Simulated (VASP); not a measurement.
# HfSiO4 (I-4m2) in VASP: relaxation of cell and atoms with r2SCAN

Aim: the relaxation of cell and atoms of HfSiO4 with r2SCAN.

All numbers are computed with VASP 6.6.1; they aren't measurements. Logs are shortened: lines on timing, memory, paths and dates and some standing lists are left out, and cuts for length are marked.

## (1) The cell of the first run

It takes space group I-4m2 (No. 119, tetragonal). Conventional cell: a = 3.752 Å, b = 3.752 Å, c = 9.861 Å, α = 90.00°, β = 90.00°, γ = 90.00°. Within 2.3 Å of Si (site symmetry -4m2) lie 6 O at 1.75 to 1.90 Å. Hf (site symmetry -4m2) has 6 O at 2.01 to 2.17 Å within 2.7 Å. O (site symmetry 2mm) has 2 Si at 1.90 Å and 1 Hf at 2.17 Å and 2 O at 2.38 Å within 2.5 Å. Within 2.4 Å of O (site symmetry 2mm) lie 1 Si at 1.75 Å and 2 Hf at 2.01 Å and 2 O at 2.38 Å.

## (2) Relaxation of cell and atoms, r2SCAN

POSCAR reads:

```
HfSiO4
1.0
   -1.8761445588      1.8761445588      4.9306397452
    1.8761445588     -1.8761445588      4.9306397452
    1.8761445588      1.8761445588     -4.9306397452
Si Hf O
1 1 4
Direct
    0.0000000000      0.0000000000      0.0000000000
    0.7500000000      0.2500000000      0.5000000000
    0.9703501796      0.4703501796      0.5000000000
    0.1778095868      0.1778095868      0.0000000000
    0.5296498204      0.0296498204      0.5000000000
    0.8221904132      0.8221904132      0.0000000000
```

INCAR.step1 reads:

```
SYSTEM = HfSiO4
PREC = Accurate ; ENCUT = 660
ISMEAR = -1 ; SIGMA = 0.02
LREAL = .False. ; LASPH = .True.
NELM = 120 ; GGA = PE
ALGO = Normal ; EDIFF = 1E-5
LWAVE = .True. ; LCHARG = .False.
GGA_COMPAT = .False. ; IBRION = 2
ISIF = 3 ; EDIFFG = -0.005
NELMIN = 4 ; NSW = 100
```

INCAR.step2 reads:

```
SYSTEM = HfSiO4
PREC = Accurate ; ENCUT = 660
EDIFF = 1E-7 ; ISMEAR = -1
SIGMA = 0.02 ; LREAL = .False.
LASPH = .True. ; NELM = 120
ALGO = Normal ; ISIF = 3
LWAVE = .False. ; LCHARG = .False.
METAGGA = R2SCAN ; LMIXTAU = .True.
IBRION = 2 ; NSW = 80
EDIFFG = -0.005 ; ISTART = 1
GGA_COMPAT = .False. ; NELMIN = 4
```

KPOINTS reads:

```
regular mesh
0
Gamma
  8 8 8
  0 0 0
```

Potentials or basis: VASP PAW PBE potentials, release 64 (Si, Hf_pv, O).

Started as:

```bash
cat potpaw_PBE.64/Si/POTCAR potpaw_PBE.64/Hf_pv/POTCAR potpaw_PBE.64/O/POTCAR > POTCAR
cp INCAR.step1 INCAR
mpirun -np 1 vasp_std > vasp.out
cp INCAR.step2 INCAR
mpirun -np 1 vasp_std > vasp.out
```

OUTCAR:

```text
SYSTEM = HfSiO4
   PREC = Accurate
   ENCUT = 660
   EDIFF = 1E-7
   ISMEAR = -1
   LREAL = .False.
   LASPH = .True.
   NELM = 120
   ISIF = 3
   METAGGA = R2SCAN
   IBRION = 2
   NSW = 80
   EDIFFG = -0.005
   ISTART = 1
   NELMIN = 4

 ion  position               nearest neighbor table
   1  0.000  0.000  0.000-   4 1.75   6 1.75   5 1.90   3 1.90   5 1.90   3 1.90   2 3.10   2 3.10
                             2 3.10   2 3.10
   2  0.750  0.250  0.500-   6 2.01   4 2.01   6 2.01   4 2.01   3 2.17   5 2.17   1 3.10   1 3.10
                             1 3.10   1 3.10
   3  0.970  0.470  0.500-   1 1.90   1 1.90   2 2.17
   4  0.178  0.178  0.000-   1 1.75   2 2.01   2 2.01
   5  0.530  0.030  0.500-   1 1.90   1 1.90   2 2.17
   6  0.822  0.822  0.000-   1 1.75   2 2.01   2 2.01

  LATTYP: Found a body centered tetragonal cell.
 ALAT       =     3.7522891176
 C/A-ratio  =     2.6280702743

  Lattice vectors:

 A1 = (  -1.8761445588,   1.8761445588,   4.9306397452)
 A2 = (   1.8761445588,  -1.8761445588,   4.9306397452)
 A3 = (   1.8761445588,   1.8761445588,  -4.9306397452)

Analysis of symmetry for initial positions (statically):
=====================================================================
 Subroutine PRICEL returns:
 Original cell was already a primitive cell.

 Routine SETGRP: Setting up the symmetry group for a
 body centered tetragonal supercell.

 Subroutine GETGRP returns: Found  8 space group operations
 (whereof  8 operations were pure point group operations)
 out of a pool of 16 trial point group operations.

The static configuration has the point symmetry D_2d.

Analysis of symmetry for dynamics (positions and initial velocities):
=====================================================================
 Subroutine PRICEL returns:
 Original cell was already a primitive cell.

 Routine SETGRP: Setting up the symmetry group for a
 body centered tetragonal supercell.

 Subroutine GETGRP returns: Found  8 space group operations
 (whereof  8 operations were pure point group operations)
 out of a pool of 16 trial point group operations.

The dynamic configuration has the point symmetry D_2d.

 Subroutine INISYM returns: Found  8 space group operations
 (whereof  8 operations are pure point group operations),
 and found     1 'primitive' translations

[... 119 lines left out ...]
   IALGO  =     38    algorithm
   IMIX   =      4    mixing-type and parameters
     AMIX     =   0.40;   BMIX     =  1.00
     AMIX_MAG =   1.60;   BMIX_MAG =  1.00
  volume/ion in A,a.u.               =      11.57        78.08
  Fermi-wavevector in a.u.,A,eV,Ry     =   1.339175  2.530674 24.400557  1.793390
  Thomas-Fermi vector in A             =   2.467588
   LORBIT       =      0    0 simple, 1 ext, 2 COOP (PROOUT), +10 PAW based schemes
   METAGGA = R2SCAN    functional components
   LHFCALC =     F    Hartree Fock is set to
   AEXX    =    0.0000 exact exchange contribution
   IVDW    =     0    specifies the selected vdW correction
   LEPSILON=     F    determine dielectric tensor
   LRPA    =     F    only Hartree local field effects (RPA)
 conjugate gradient relaxation of ions
 non-spin polarized calculation
  energy-cutoff  :      660.00
  volume of cell :       69.42
 maximum number of plane-waves:      2693
   NGX = 23   NGY = 23   NGZ = 23

--------------------------------------- Ionic step        1  -------------------------------------------

 number of electron      37.9999998 magnetization

 Free energy of the ion-electron system (eV)
  ---------------------------------------------------
  ext. energy  EPLUGINS =         0.00000000
  ---------------------------------------------------
  free energy    TOTEN  =       -96.89702634 eV

  energy without entropy =      -96.89702634  energy(sigma->0) =      -96.89702634

------------------------ aborting loop because EDIFF is reached ----------------------------------------

  FORCE on cell =-STRESS in cart. coord.  units (eV):
  Direction    XX          YY          ZZ          XY          YZ          ZX
  --------------------------------------------------------------------------------------
  -------------------------------------------------------------------------------------
  Total       -3.1675874     -3.1675874     -3.7649074      0.0000000      0.0000000      0.0000000
  in kB      -73.1043677    -73.1043677    -86.8898459      0.0000000      0.0000000      0.0000000
  external PRESSURE =     -77.6995271 kB  Pullay stress =       0.0000000 kB
[... 101 lines left out ...]
  FREE ENERGIE OF THE ION-ELECTRON SYSTEM (eV)
  ---------------------------------------------------
  free  energy   TOTEN  =       -96.9537865678 eV

  energy  without entropy=      -96.9537865678  energy(sigma->0) =      -96.95378657

[... ionic steps 4 to 9 ...]

--------------------------------------- Ionic step       10  -------------------------------------------

 number of electron      37.9999999 magnetization

------------------------ aborting loop because EDIFF is reached ----------------------------------------
[... 75 lines left out ...]
--------------------------------------- Ionic step       12  -------------------------------------------

 number of electron      37.9999998 magnetization

 Free energy of the ion-electron system (eV)
  ---------------------------------------------------
  ext. energy  EPLUGINS =         0.00000000
  ---------------------------------------------------
  free energy    TOTEN  =       -96.95729628 eV

  energy without entropy =      -96.95729628  energy(sigma->0) =      -96.95729628

 E-fermi :   3.9941     XC(G=0): -11.4017

 val. band max:        3.4753985333   @ k =   0.5000   0.5000  -0.0000
 cond. band min:       7.9812140643   @ k =   0.2500   0.2500   0.2500
 fundamental gap:      4.5058155309
 Fermi energy:         3.9941479351

 k-point     1 :       0.0000    0.0000    0.0000
  band No.  band energies     occupation
      1     -27.2179      2.00000
      2     -27.2179      2.00000
      3     -27.1866      2.00000
      4     -17.7003      2.00000
      5     -16.4123      2.00000
      6     -14.9336      2.00000
[... 613 lines left out ...]
     22      10.3152      0.00000
     23      11.8776      0.00000

 [... further k-points ...]

------------------------ aborting loop because EDIFF is reached ----------------------------------------

  FORCE on cell =-STRESS in cart. coord.  units (eV):
  Direction    XX          YY          ZZ          XY          YZ          ZX
  --------------------------------------------------------------------------------------
  -------------------------------------------------------------------------------------
  Total        0.0144773      0.0144773     -0.0073573      0.0000000      0.0000000      0.0000000
  in kB        0.3463617      0.3463617     -0.1760183      0.0000000      0.0000000      0.0000000
  external PRESSURE =       0.1722351 kB  Pullay stress =       0.0000000 kB
[... 21 lines left out ...]
  FREE ENERGIE OF THE ION-ELECTRON SYSTEM (eV)
  ---------------------------------------------------
  free  energy   TOTEN  =       -96.9572962789 eV

  energy  without entropy=      -96.9572962789  energy(sigma->0) =      -96.95729628

 reached required accuracy - stopping structural energy minimisation
```

OUTCAR.step1:

```text
SYSTEM = HfSiO4
   PREC = Accurate
   ENCUT = 660
   ISMEAR = -1
   LREAL = .False.
   LASPH = .True.
   NELM = 120
   GGA = PE
   EDIFF = 1E-5
   IBRION = 2
[... 1057 lines left out ...]
  -------------------------------------------------------------------------------------
  Total       -0.0047234     -0.0047234      0.0005061      0.0000000     -0.0000000      0.0000000
  in kB       -0.1098090     -0.1098090      0.0117660      0.0000000     -0.0000000      0.0000000
  external PRESSURE =      -0.0692840 kB  Pullay stress =       0.0000000 kB
[... 21 lines left out ...]
  FREE ENERGIE OF THE ION-ELECTRON SYSTEM (eV)
  ---------------------------------------------------
  free  energy   TOTEN  =       -52.7068182242 eV

  energy  without entropy=      -52.7068182242  energy(sigma->0) =      -52.70681822

 reached required accuracy - stopping structural energy minimisation
```

OSZICAR.step1:

```text
N       E                     dE             d eps       ncg     rms          rms(c)
DAV:   1     0.261899394348E+03    0.26190E+03   -0.24722E+04  2714   0.191E+03
DAV:   2    -0.459720771610E+02   -0.30787E+03   -0.30196E+03  3436   0.403E+02
DAV:   3    -0.606024320477E+02   -0.14630E+02   -0.14598E+02  3470   0.886E+01
[... 78 lines left out ...]
       N       E                     dE             d eps       ncg     rms          rms(c)
DAV:   1    -0.527068243340E+02   -0.11572E-04   -0.18355E-03  2721   0.327E-01    0.366E-02
DAV:   2    -0.527068200600E+02    0.42740E-05   -0.35336E-05  2901   0.409E-02    0.114E-02
DAV:   3    -0.527068186783E+02    0.13817E-05   -0.17693E-06  1581   0.110E-02    0.604E-03
DAV:   4    -0.527068182242E+02    0.45404E-06   -0.13639E-06  1469   0.949E-03
  12 F= -.52706818E+02 E0= -.52706818E+02  d E =-.543890E-05
```

It took 1.9 h on 1 thread of Intel Xeon Platinum 8259CL at 2.50GHz (Skylake/Cascade Lake), shared host; peak memory 0.47 GiB.

Results:

| Quantity | Value |
| --- | --- |
| Free energy | -96.9573 eV |
| Relaxed volume | 11.16 Å³/atom |
| Relaxed cell | a = 5.525 Å, b = 5.525 Å, c = 5.525 Å, α = 140.75°, β = 140.75°, γ = 56.72° |
| Space group after relaxing (to 0.1 Å) | I-4m2 (No. 119) |
| Energy gained by relaxing | 10.0 meV/atom |
| Ionic steps | 12 |
| Pressure after relaxing | 0.0 GPa |
| Largest force after relaxing | 0.004 eV/Å |
| Band gap on the k mesh | 4.51 eV |

Forces in eV/Å, atoms in the order of the input:
```
Si   0.000  0.000  0.000
Hf   0.000  0.000  0.000
O    0.000  0.000 -0.002
O    0.000  0.000 -0.004
O    0.000  0.000  0.002
O    0.000  0.000  0.004
```

Step by step:
```csv
step,energy change (eV),largest force (eV/Å),pressure (GPa),volume (Å³)
1,0.0000,0.1633,-7.77,69.42
2,0.0824,0.8403,13.72,63.93
3,-0.0568,0.1914,-0.23,67.22
4,-0.0568,0.1991,-0.06,67.17
5,-0.0593,0.0821,0.10,66.96
6,-0.0595,0.0739,0.06,67.00
7,-0.0600,0.0148,-0.09,67.01
8,-0.0601,0.0290,-0.15,67.02
9,-0.0602,0.0302,0.18,66.93
10,-0.0602,0.0305,0.15,66.94
11,-0.0603,0.0086,0.00,66.97
12,-0.0603,0.0044,0.02,66.97
```

Final structure:
```
Si Hf O
1.0
    -1.85567    1.85567    4.86194
     1.85567   -1.85567    4.86194
     1.85567    1.85567   -4.86194
Si Hf O
1 1 4
Direct
  0.00000 0.00000 0.00000
  0.75000 0.25000 0.50000
  0.97145 0.47145 0.50000
  0.17855 0.17855 0.00000
  0.52855 0.02855 0.50000
  0.82145 0.82145 0.00000
```

Caveat: the PAW data sets were made with another functional, which shifts forces and pressure a little; spin-orbit coupling is left out, which moves the levels of the heavy elements.
